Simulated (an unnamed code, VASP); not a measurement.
**Two plane-wave programs on SiTe**

The input INCAR:

```
ALGO = Normal
EDIFF = 1E-6
ENCUT = 500
GGA = RE
GGA_COMPAT = False
ISIF = 2
ISMEAR = 0
LASPH = True
LCHARG = True
LELF = True
LREAL = False
LVHAR = True
LWAVE = False
NBANDS = 12
NELM = 120
PREC = Accurate
SIGMA = 0.01
```

The input KPOINTS:

```
k-points
0
Gamma
  5 5 5
```

POSCAR

```
SiTe
1.0
    0.0000000000      3.1279730000      3.1279730000
    3.1279730000      0.0000000000      3.1279730000
    3.1279730000      3.1279730000      0.0000000000
Si Te
1 1
Direct
    0.0000000000      0.0000000000      0.0000000000
    0.2500000000      0.2500000000      0.2500000000
```

Input for the unnamed code:

```yaml
crystal:
  lattice:
    - [0.0, 3.127973, 3.127973]
    - [3.127973, 0.0, 3.127973]
    - [3.127973, 3.127973, 0.0]
  atoms:
    - { symbol: Si, position: [0.0, 0.0, 0.0] }
    - { symbol: Te, position: [0.25, 0.25, 0.25] }
  symmetry: { tolerance: 0.0003 }
kpoints:
  mp_grid: { grid: [5, 5, 5], shift: [0, 0, 0] }
magnetization:
  spin_polarized: false
scf:
  occupations: { method: gaussian, width: 0.01 }
hamiltonian:
  pseudopotentials: { kind: paw }
  xc: revpbe
basis:
  ecutwfc: 420
output:
  forces: true
  stress: true
  eigenvalues: true
```

Alike in both runs: task single point; functional revPBE; k mesh 5 × 5 × 5; occupations gaussian, width 0.01 eV; no spin polarisation.

|  | VASP | unnamed code |
| --- | --- | --- |
| version | VASP 6.6.1 | unnamed code |
| potentials or method | VASP PAW PBE potentials, release 64 (Si, Te), cutoff 500 eV | PAW plane waves |
| valence electrons in the cell | 10 | 20 |

VASP gave:

- gap on the k mesh at the Fermi level (eV): none
- pressure (GPa): 5.6

Q: Which values does the unnamed code return?

A: gap on the k mesh at the Fermi level (eV): none; pressure (GPa): 5.7.

VASP's potentials were made for PBE, not for revPBE. A gap of «none» marks a metal or a gap that the smearing closes. VASP's potentials hold 10 valence electrons a cell and the unnamed code's 20, so a difference there can come from the potentials and not from the codes.

Spin-orbit coupling is off throughout.

How long it took:

- unnamed code: 0.95 s of wall time on 1 thread of an Intel Xeon 6975P-C (Granite Rapids), started by `dft run input.yaml --threads 1 --pin off --max-ram 2560MiB --backend cpu --events-out ev --progress --plain --runs-dir out`.

Each time is that of a single run on a shared host, so it is rough. A time includes anything else that the run computed. The unnamed code was a development build. These times show the scale of the cost.
